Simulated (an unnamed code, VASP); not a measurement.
## As in VASP and in the unnamed code

POSCAR

```
As
1.0
    1.7945024343      1.0360564635      5.0701718799
   -1.7945024343      1.0360564635      5.0701718799
    0.0000000000     -2.0721129270      5.0701718799
As
2
Direct
    0.7884621921      0.7884621921      0.7884621921
    0.2115378079      0.2115378079      0.2115378079
```

Contents of INCAR.step1:

```
ALGO = Normal
EDIFF = 1E-4
ENCUT = 520
GGA = PE
ISMEAR = -1
LASPH = True
LCHARG = False
LREAL = False
LWAVE = True
NBANDS = 12
NELM = 80
PREC = Accurate
SIGMA = 0.05
```

File INCAR.step2:

```
ALGO = Normal
EDIFF = 1E-6
ENCUT = 520
ISIF = 2
ISMEAR = -1
ISTART = 1
LASPH = True
LCHARG = False
LMIXTAU = True
LREAL = False
LWAVE = False
METAGGA = R2SCAN
NBANDS = 12
NELM = 80
PREC = Accurate
SIGMA = 0.05
```

KPOINTS

```
k-points
0
Gamma
  11 11 11
```

Input for the unnamed code:

```yaml
crystal:
  lattice:
    - [1.7945024343, 1.0360564635, 5.0701718799]
    - [-1.7945024343, 1.0360564635, 5.0701718799]
    - [0.0, -2.072112927, 5.0701718799]
  atoms:
    - { symbol: As, position: [0.7884621921, 0.7884621921, 0.7884621921] }
    - { symbol: As, position: [0.2115378079, 0.2115378079, 0.2115378079] }
kpoints:
  mp_grid: { grid: [11, 11, 11] }
scf:
  occupations: { method: fermi_dirac, width: 0.05 }
hamiltonian:
  xc: r2scan
  pseudopotentials: { kind: paw }
output:
  forces: true
  stress: true
  eigenvalues: true
  write_density: true
  write_potential: true
  elf: true
  volumetric_format: npy
```

Alike in both runs: task single point; functional r2SCAN; k mesh 11 × 11 × 11; occupations fermi-dirac, width 0.05 eV; no spin polarisation.

|  | VASP | unnamed code |
| --- | --- | --- |
| version | VASP 6.6.1 | unnamed code |
| potentials or method | VASP PAW PBE potentials, release 64 (As) | PAW with the unnamed code's default frozen-core files, scalar-relativistic |
| plane-wave cutoff (eV) | 520 | 500 |
| valence electrons in the cell | 10 | 30 |

The unnamed code gave:

- pressure (GPa): 0.0
- traceless stress, the component that is largest in VASP (GPa): 0.02
- rms of the force components (eV/Å): 0.000

Which values does VASP return?

Pressure (GPa): 0.1; traceless stress, the component that is largest in VASP (GPa): 0.11; rms of the force components (eV/Å): 0.035.

VASP's potentials were made for PBE, not for r2SCAN. Atom by atom the forces differ by 0.035 eV/Å (rms over components). VASP's potentials hold 10 valence electrons a cell and the unnamed code's 30, so a difference there can come from the potentials and not from the codes.

Run times:

- unnamed code: 25 s of wall time on 1 thread of an Arm Neoverse V1, started by `dft run input.yaml --threads 1 --pin off --max-ram 3072MiB --backend cpu --events-out ev --progress --plain --runs-dir out`.

Each time is that of a single run on a host shared with other jobs, which can slow it. A time includes anything else that the run computed. The unnamed code was a development build. These times show the scale of the cost.
